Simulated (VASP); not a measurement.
The system is CsCl.

```
CELL_PARAMETERS angstrom
0.00000 3.90564 3.90564
4.06069 0.00000 3.90564
4.06069 3.90564 0.00000
ATOMIC_POSITIONS crystal
Cs 0.00000 0.00000 0.00000
Cl 0.25000 0.25000 0.25000
```

This cell differs from its parent crystal: uniaxial x strain +4.0%.

Base run:

```yaml
Program: VASP 6.6.1
Functional: r2SCAN
Potentials_or_basis: VASP PAW PBE potentials, release 64 (Cs_sv, Cl)
Cutoff: 550 eV
k_mesh: 6 × 6 × 6
Occupations: gaussian, width 0.01 eV
Spin: no spin polarisation
```

Its results: band gap on the k mesh 4.88 eV (least direct gap 5.08 eV); pressure -0.4 GPa.

Question: The run is repeated on the same cell with these changes: functional from r2SCAN to PBE; cutoff from 550 eV to 500 eV; occupations from gaussian, width 0.01 eV to fermi-dirac, width 0.02 eV. What comes out?

Answer: Band gap on the k mesh 4.27 eV (least direct gap 4.46 eV); pressure -0.3 GPa.

Caveats: spin-orbit coupling is left out, which moves the levels of the heavy elements; the PAW data sets were made with another functional, which shifts forces and pressure a little (at least some runs).

A k mesh can miss the band edges.

Wall time of the runs with 2 atoms in the input: PBE single point, 1.9 min; r2SCAN single point, 13 min. They ran on one MPI rank of AMD EPYC 7R13. Launch command: `mpirun -np 1 vasp_std > vasp.out`. This isn't a like-for-like benchmark. The hosts were shared, so the times are rough.
